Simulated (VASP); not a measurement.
# Ba in VASP: single point with PBE

Aim: the single point of Ba with PBE.

All numbers are computed with VASP 6.6.1; they aren't measurements. Logs are shortened: lines on timing, memory, paths and dates and some standing lists are left out, and cuts for length are marked.

## 1. The cell of the first run

The cell holds a sublattice, 1 atom: a = 4.854 Å, b = 4.854 Å, c = 4.854 Å, α = 98.03°, β = 98.03°, γ = 98.03°.

## 2. Single point, PBE

Input file INCAR:

```
SYSTEM = Ba
  PREC = Accurate
  ENCUT = 400
  EDIFF = 1E-6
  ISMEAR = 0
  SIGMA = 0.1
  LREAL = .FALSE.
  LASPH = .TRUE.
  NELM = 120
  ALGO = Normal
  ISIF = 2
  LWAVE = .FALSE.
  LCHARG = .FALSE.
  GGA = PE
  NBANDS = 11
  GGA_COMPAT = .FALSE.
```

Input file KPOINTS:

```
Automatic mesh
0
G
  6 6 6
  0 0 0
```

Input file POSCAR:

```
Ba
1.0
    3.6640000000      2.1154113863      2.3790000000
   -3.6640000000      2.1154113863      2.3790000000
    0.0000000000     -4.2308227726      2.3790000000
Ba
1
Direct
    0.5000000000      0.5000000000      0.5000000000
```

Potentials or basis: VASP PAW PBE potentials, release 64 (Ba_sv).

Launch:

```sh
$ cat potpaw_PBE.64/Ba_sv/POTCAR > POTCAR
$ mpirun -np 1 vasp_std > vasp.out
```

OUTCAR:

```text
SYSTEM = Ba
   PREC = Accurate
   ENCUT = 400
   EDIFF = 1E-6
   ISMEAR = 0
   LREAL = .FALSE.
   LASPH = .TRUE.
   NELM = 120
   ISIF = 2
   GGA = PE

 ion  position               nearest neighbor table
   1  0.500  0.500  0.500-

  LATTYP: Found a trigonal (rhomboedric) cell.
 ALAT       =     4.8538131745
 COS(alpha) =    -0.1396587084

  Lattice vectors:

 A1 = (   3.6640000000,   2.1154113863,   2.3790000000)
 A2 = (  -3.6640000000,   2.1154113863,   2.3790000000)
 A3 = (   0.0000000000,  -4.2308227726,   2.3790000000)

Analysis of symmetry for initial positions (statically):
=====================================================================
 Subroutine PRICEL returns:
 Original cell was already a primitive cell.

 Routine SETGRP: Setting up the symmetry group for a
 trigonal (rhombohedral) supercell.

 Subroutine GETGRP returns: Found 12 space group operations
 (whereof 12 operations were pure point group operations)
 out of a pool of 12 trial point group operations.

The static configuration has the point symmetry D_3d.

Analysis of symmetry for dynamics (positions and initial velocities):
=====================================================================
 Subroutine PRICEL returns:
 Original cell was already a primitive cell.

 Routine SETGRP: Setting up the symmetry group for a
 trigonal (rhombohedral) supercell.

 Subroutine GETGRP returns: Found 12 space group operations
 (whereof 12 operations were pure point group operations)
 out of a pool of 12 trial point group operations.

The dynamic configuration has the point symmetry D_3d.

 Subroutine INISYM returns: Found 12 space group operations
 (whereof 12 operations are pure point group operations),
 and found     1 'primitive' translations

----------------------------------------------------------------------------------------

                                     Primitive cell

  volume of cell :     110.6359

  direct lattice vectors                    reciprocal lattice vectors
     3.664000000  2.115411386  2.379000000     0.136462882  0.078786882  0.140114894
    -3.664000000  2.115411386  2.379000000    -0.136462882  0.078786882  0.140114894
     0.000000000 -4.230822773  2.379000000     0.000000000 -0.157573763  0.140114894

  length of vectors
     4.853813175  4.853813175  4.853813175     0.210859371  0.210859371  0.210859371

  position of ions in fractional coordinates (direct lattice)
[... 83 lines left out ...]
   ISIF   =      2    stress and relaxation
   ISYM   =      2    0-nonsym 1-usesym 2-fastsym
   POTIM  = 0.5000    time-step for ionic-motion
   TEBEG  =    0.0;   TEEND  =   0.0 temperature during run
   PSTRESS=    0.0 pullay stress
   NELECT =      10.0000    total number of electrons
   NUPDOWN=      -1.0000    fix difference up-down
   EMIN   =  10.00;   EMAX   =-10.00  energy-range for DOS
   EFERMI =   0.00;   METHOD = LEGACY
   ISMEAR =     0;   SIGMA  =   0.10  broadening in eV -4-tet -1-fermi 0-gaus
   EFERMI_NEDOS =   21; number of points for ismear=-14 and -15
   IALGO  =     38    algorithm
   IMIX   =      4    mixing-type and parameters
     AMIX     =   0.40;   BMIX     =  1.00
     AMIX_MAG =   1.60;   BMIX_MAG =  1.00
  volume/ion in A,a.u.               =     110.64       746.61
  Fermi-wavevector in a.u.,A,eV,Ry     =   0.734699  1.388380  7.344190  0.539783
  Thomas-Fermi vector in A             =   1.827716
   LORBIT       =      0    0 simple, 1 ext, 2 COOP (PROOUT), +10 PAW based schemes
   GGA     = PE    functional components
   LHFCALC =     F    Hartree Fock is set to
   AEXX    =    0.0000 exact exchange contribution
   IVDW    =     0    specifies the selected vdW correction
   LEPSILON=     F    determine dielectric tensor
   LRPA    =     F    only Hartree local field effects (RPA)
 non-spin polarized calculation
 Gauss-broadening in eV      SIGMA  =   0.10
  energy-cutoff  :      400.00
  volume of cell :      110.64
 maximum number of plane-waves:      2030
   NGX = 15   NGY = 15   NGZ = 15

 number of electron      10.0000000 magnetization

 number of electron       9.9999998 magnetization

 Free energy of the ion-electron system (eV)
  ---------------------------------------------------
  ext. energy  EPLUGINS =         0.00000000
  ---------------------------------------------------
  free energy    TOTEN  =        -1.30383470 eV

  energy without entropy =       -1.28746468  energy(sigma->0) =       -1.29564969

 E-fermi :   0.1196     XC(G=0):  -5.8116

 val. band max:        0.0110303254   @ k =  -0.3333   0.5000   0.1667
 cond. band min:       0.1203540862   @ k =   0.5000   0.3333   0.0000
 fundamental gap:      0.1093237607
 Fermi energy:         0.1195637452

 k-point     1 :       0.0000    0.0000    0.0000
  band No.  band energies     occupation
      1     -29.8743      2.00000
      2     -14.9453      2.00000
      3     -14.9226      2.00000
      4     -14.9226      2.00000
      5      -2.1263      2.00000
      6       0.4475      0.00000
      7       0.4475      0.00000
      8       2.4827      0.00000
      9       2.6622      0.00000
     10       2.6622      0.00000
     11       4.8908      0.00000
[... 309 lines left out ...]
 k-point    24 :      -0.3333    0.5000    0.1667
  band No.  band energies     occupation
      1     -29.8665      2.00000
      2     -15.0181      2.00000
      3     -14.9900      2.00000
      4     -14.9412      2.00000
      5       0.0110      1.87519
      6       0.1953      0.28426
      7       1.0017      0.00000
      8       1.4690      0.00000
      9       1.8920      0.00000
     10       2.6034      0.00000
     11       3.5519      0.00000

 [... further k-points ...]

------------------------ aborting loop because EDIFF is reached ----------------------------------------

  FORCE on cell =-STRESS in cart. coord.  units (eV):
  Direction    XX          YY          ZZ          XY          YZ          ZX
  --------------------------------------------------------------------------------------
  -------------------------------------------------------------------------------------
  Total       -0.8532488     -0.8532488     -1.4456209     -0.0000000      0.0000000      0.0000000
  in kB      -12.3563527    -12.3563527    -20.9348094     -0.0000000      0.0000000      0.0000000
  external PRESSURE =     -15.2158383 kB  Pullay stress =       0.0000000 kB

 VOLUME and BASIS-vectors are now :
 -----------------------------------------------------------------------------
  energy-cutoff  :      400.00
  volume of cell :      110.64
      direct lattice vectors                 reciprocal lattice vectors
     3.664000000  2.115411386  2.379000000     0.136462882  0.078786882  0.140114894
    -3.664000000  2.115411386  2.379000000    -0.136462882  0.078786882  0.140114894
     0.000000000 -4.230822773  2.379000000     0.000000000 -0.157573763  0.140114894

 POSITION                                       TOTAL-FORCE (eV/Angst)
 -----------------------------------------------------------------------------------
      0.00000      0.00000      3.56850        -0.000000     -0.000000      0.000000
 -----------------------------------------------------------------------------------
    total drift:                                0.000000      0.000000     -0.000000

  FREE ENERGIE OF THE ION-ELECTRON SYSTEM (eV)
  ---------------------------------------------------
  free  energy   TOTEN  =        -1.3038347029 eV

  energy  without entropy=       -1.2874646832  energy(sigma->0) =       -1.29564969
```

stdout:

```text
POSCAR found type information on POSCAR Ba
 POSCAR found :  1 types and       1 ions
 scaLAPACK will be used
 LDA part: xc-table for (Slater+PW92), standard interpolation
 POSCAR, INCAR and KPOINTS ok, starting setup
 FFT: planning ... GRIDC
 FFT: planning ... GRID_SOFT
 FFT: planning ... GRID
 WAVECAR not read
 entering main loop
```

It took 12 s on 1 thread of Intel Xeon Platinum 8488C (Sapphire Rapids), shared host; peak memory 0.18 GiB.

Results:

```yaml
Free_energy: -1.3038 eV
Pressure: -1.5 GPa
Band_gap_on_the_k_mesh: zero (bands 5 and 6 overlap by 0.21 eV)
```

Levels at points of the mesh, in eV from the Fermi level:
```tsv
k point	band 3	band 4	band 5	band 6	band 7	band 8
(0.00, 0.00, 0.00)	-15.04	-15.04	-2.25	0.33	0.33	2.36
(0.50, 0.00, 0.00)	-15.05	-15.04	-0.96	0.08	0.48	1.72
(0.50, 0.50, 0.00)	-15.13	-15.04	-0.30	0.17	1.06	1.83
(0.50, 0.50, 0.50)	-15.13	-15.11	0.08	0.08	0.84	2.71
```

Caveat: spin-orbit coupling is left out, which moves the levels of the heavy elements.
